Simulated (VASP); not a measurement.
WS2 (v_f.a), 3 atoms in the cell. The cell holds a slab with vacuum, 3 atoms: a = 3.158 Å, b = 3.158 Å, c = 24.540 Å, α = 90.00°, β = 90.00°, γ = 120.00°. 

```yaml
Program: VASP 6.6.1
Task: single point
Functional: PBEsol
Dispersion: D4
Potentials_or_basis: VASP PAW PBE potentials, release 64 (S, W_sv)
Cutoff: 400 eV
k_mesh: 12 × 12 × 1
Occupations: gaussian, width 0.04 eV
Spin: no spin polarisation
Dipole_correction: yes
Further_INCAR_settings: ALGO = Normal; EDIFF = 1e-06; NBANDS = 20; NELMDL = -8
```

Potentials or basis: VASP PAW PBE potentials, release 64 (S, W_sv).

Command:

```console
$ cat potpaw_PBE.64/S/POTCAR potpaw_PBE.64/W_sv/POTCAR > POTCAR
$ mpirun -np 1 vasp_std > vasp.out
```

Hardware: 1 thread of Intel Xeon 6975P-C (shared host).

Problem. Estimate the wall time of this run.

Solution. Wall time 2 min on 1 thread of Intel Xeon 6975P-C, on a shared host, peak memory 0.3 GiB. Counts: scf iterations 25, k points 19.
